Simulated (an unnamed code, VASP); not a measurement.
**One calculation of SnO2, two programs**

Contents of INCAR:

```
SYSTEM = SnO2
ALGO = Normal
EDIFF = 1E-7
EDIFFG = -0.04
ENCUT = 1340
GGA = PE
GGA_COMPAT = .False.
IBRION = 2
ISIF = 3
ISMEAR = 0
LASPH = .True.
LCHARG = .False.
LREAL = .False.
LWAVE = .False.
NELM = 120
NELMIN = 4
NSW = 90
PREC = Accurate
SIGMA = 0.1
```

The input KPOINTS:

```
k-points
0
Gamma
  6 6 4
  0 0 0
```

The input POSCAR:

```
SnO2
1.0
    3.1774145200      0.0000000000      0.0000000000
    0.0000000000      3.1774145200      0.0000000000
    0.0000000000      0.0000000000      4.3704979600
Sn O
1 2
Direct
    0.0000000000      0.0000000000      0.3637829100
    0.5000000000      0.5000000000      0.3406719900
    0.5000000000      0.5000000000      0.0621393800
```

Input for the unnamed code:

```yaml
crystal:
  lattice:
    - [3.17741452, 0.0, 0.0]
    - [0.0, 3.17741452, 0.0]
    - [0.0, 0.0, 4.37049796]
  atoms:
    - { symbol: Sn, position: [0.0, 0.0, 0.36378291] }
    - { symbol: O, position: [0.5, 0.5, 0.34067199] }
    - { symbol: O, position: [0.5, 0.5, 0.06213938] }
basis:
  ecutwfc: 420
kpoints:
  mp_grid: { grid: [6, 6, 4] }
hamiltonian:
  xc: pbe
scf:
  occupations: { method: gaussian, width: 0.1 }
  lower_state_search: "off"
output:
  forces: true
  stress: true
  eigenvalues: true
relax:
  adjacent_minimum: "off"
  f_tol: 0.04
  max_steps: 70
  cell: { stress_tol: 0.4 }
```

Alike in both runs: task relaxation of cell and atoms; functional PBE; k mesh 6 × 6 × 4; occupations gaussian, width 0.1 eV; no spin polarisation.

```csv
,VASP,unnamed code
version,VASP 6.6.1,unnamed code
potentials or method,"VASP PAW PBE potentials, release 64 (Sn_d, O_h)","scalar-relativistic, plane waves, PAW"
plane-wave cutoff (eV),1340,420
valence electrons in the cell,26,26
```

```tsv
	VASP	unnamed code	unnamed code less VASP
gap on the k mesh at the Fermi level, each at its own relaxed structure (eV)	0.62	0.55	-0.066
relaxed volume (Å³/atom)	20.19	19.67	-0.518
relaxed length of the cell vector where the two differ most in proportion (Å)	5.013	4.896	-0.1170
```

Noted on VASP's run: the volume moved by over 15 %.

Cost of the runs:

|  | unnamed code | VASP |
| --- | --- | --- |
| wall time | 31 s | not given |
| run on | 1 thread | 1 core |
| processor | Arm Neoverse V2 | Intel Xeon Platinum 8559C (Emerald Rapids) |
| launch command | `dft run input.yaml --threads 1 --pin off --max-ram 2048MiB --backend cpu --events-out ev --progress --plain --runs-dir out` | `mpirun -np 1 vasp_std > vasp.out` |

Each time is that of a single run on a host shared with other jobs, which can slow it. The unnamed code's time covers its whole relaxation, of 13 steps. The unnamed code was a development build.
